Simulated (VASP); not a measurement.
**Sn3S: single point with r2SCAN**

The system is Sn3S.

```
CELL_PARAMETERS angstrom
4.71382 0.00000 0.00000
0.00000 4.71382 0.00000
0.00000 0.00000 4.71382
ATOMIC_POSITIONS crystal
Sn 0.00000 0.50000 0.50000
Sn 0.50000 0.00000 0.50000
Sn 0.50000 0.50000 0.00000
S 0.00000 0.00000 0.00000
```

* Program: VASP 6.6.1
* Task: single point
* Functional: r2SCAN
* Potentials or basis: VASP PAW PBE potentials, release 64 (Sn_d, S)
* Cutoff: 550 eV
* k mesh: 7 × 7 × 7
* Occupations: fermi-dirac, width 0.1466 eV
* Spin: no spin polarisation

| Quantity | Value |
| --- | --- |
| Pressure | -2.0 GPa |
| Band gap on the k mesh | zero (bands 24 and 25 overlap by 1.60 eV) |

Levels at points of the mesh, in eV from the Fermi level:
| k point | band 21 | band 22 | band 23 | band 24 | band 25 | band 26 | band 27 | band 28 |
| --- | --- | --- | --- | --- | --- | --- | --- | --- |
| (0.00, 0.00, 0.00) | -4.41 | -4.41 | -0.37 | -0.37 | -0.37 | 2.62 | 2.62 | 2.62 |

Run time: 3.5 min on 1 thread of Intel(R) Xeon(R) Processor (Emerald Rapids) (shared host), peak memory 0.24 GiB.

Caveat: the PAW data sets were made with another functional, which shifts forces and pressure a little; spin-orbit coupling is left out, which moves the levels of the heavy elements.
